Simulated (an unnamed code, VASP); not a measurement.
Sr in VASP and in the unnamed code

The input INCAR:

```
SYSTEM = Sr
ALGO     = Normal         ! electronic algorithm
EDIFF    = 1E-6           ! SCF threshold, eV
EDIFFG   = -0.005         ! ionic threshold
ENCUT    = 600            ! plane-wave cutoff, eV
GGA      = PE             ! functional
IBRION   = 2              ! ionic algorithm
ISIF     = 3              ! what is computed and relaxed
ISMEAR   = -1             ! smearing method
LASPH    = .TRUE.         ! aspherical terms in the spheres
LCHARG   = .FALSE.        ! write CHGCAR
LREAL    = .FALSE.        ! projectors in reciprocal space
LWAVE    = .FALSE.        ! write WAVECAR
NELM     = 60             ! most SCF steps
NSW      = 45             ! ionic steps
PREC     = Accurate       ! precision mode
SIGMA    = 0.05           ! smearing width, eV
```

The input KPOINTS:

```
k-points
0
G
  12 12 12
  0 0 0
```

The input POSCAR:

```
Sr
1.0
   -2.3790106022      2.3790106022      2.3790106022
    2.3790106022     -2.3790106022      2.3790106022
    2.3790106022      2.3790106022     -2.3790106022
Sr
1
Direct
    0.0000000000      0.0000000000      0.0000000000
```

Input for the unnamed code:

```yaml
crystal:
  lattice:
    - [-2.3790106022, 2.3790106022, 2.3790106022]
    - [2.3790106022, -2.3790106022, 2.3790106022]
    - [2.3790106022, 2.3790106022, -2.3790106022]
  atoms:
    - { symbol: Sr, position: [0.0, 0.0, 0.0] }
kpoints:
  mp_grid: { grid: [12, 12, 12] }
scf:
  occupations: { method: fermi_dirac, width: 0.05 }
hamiltonian:
  xc: pbe
  pseudopotentials: { kind: all_electron, lapw: { basis_error: 0.0005 } }
output:
  forces: true
  stress: true
  eigenvalues: true
  populations: true
relax:
  f_tol: 0.005
  max_steps: 25
  cell: {}
```

Alike in both runs: task relaxation of cell and atoms; functional PBE; k mesh 12 × 12 × 12; occupations fermi-dirac, width 0.05 eV; no spin polarisation.

```csv
,VASP,unnamed code
version,VASP 6.6.1,unnamed code
potentials or method,"VASP PAW PBE potentials, release 64 (Sr_sv), cutoff 600 eV","all-electron LAPW, scalar-relativistic"
```

```csv
,VASP,unnamed code,unnamed code less VASP
relaxed volume (Å³/atom),53.86,53.86,0.000
relaxed length of the cell vector where the two differ most in proportion (Å),4.121,4.121,0.0000
```

The unnamed code ran all-electron here, and VASP with PAW potentials.

Noted on VASP's run: the relaxation stopped at its first step, so nothing moved.

Run times:

- unnamed code: 10 s of wall time on 1 thread of an Arm Neoverse N1, started by `dft run input.yaml --threads 1 --pin off --max-ram 3072MiB --backend cpu --events-out ev --progress --plain --runs-dir out`.

Each time is that of a single run on a shared host, so it is rough. The unnamed code's time covers its whole relaxation, of 2 steps. The unnamed code was a development build.
